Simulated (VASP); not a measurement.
Input of a VASP 6.6.1 run:

The input INCAR:

```
PREC = Accurate
ENCUT = 520
EDIFF = 1E-8
ISMEAR = -1
SIGMA = 0.05
LREAL = False
LASPH = True
NELM = 60
ALGO = Normal
ISIF = 2
LWAVE = False
LCHARG = False
GGA = PE
LEFG = True
NBANDS = 12
```

Contents of KPOINTS:

```
regular mesh
0
Gamma
  17 17 17
```

POSCAR

```
Ga
1.0
    0.0000000000      2.0745588894      2.0745588894
    2.0745588894      0.0000000000      2.0745588894
    2.0745588894      2.0745588894      0.0000000000
Ga
1
Direct
    0.0000000000      0.0000000000      0.0000000000
```

Potentials or basis: VASP PAW PBE potentials, release 64 (Ga_d).

Command:

```bash
$ cat potpaw_PBE.64/Ga_d/POTCAR > POTCAR
$ mpirun -np 1 vasp_std > vasp.out
```

Estimate the pressure.

3.5 GPa.

Caveat: without QUAD_EFG the Cq values of the log hold for a quadrupole moment of 1 mb, not for the nuclei.

Run time: the VASP run behind this took 24 s of wall time on one MPI rank of Intel Xeon Platinum 8488C (Sapphire Rapids). The host was shared with other jobs, which can slow a run.
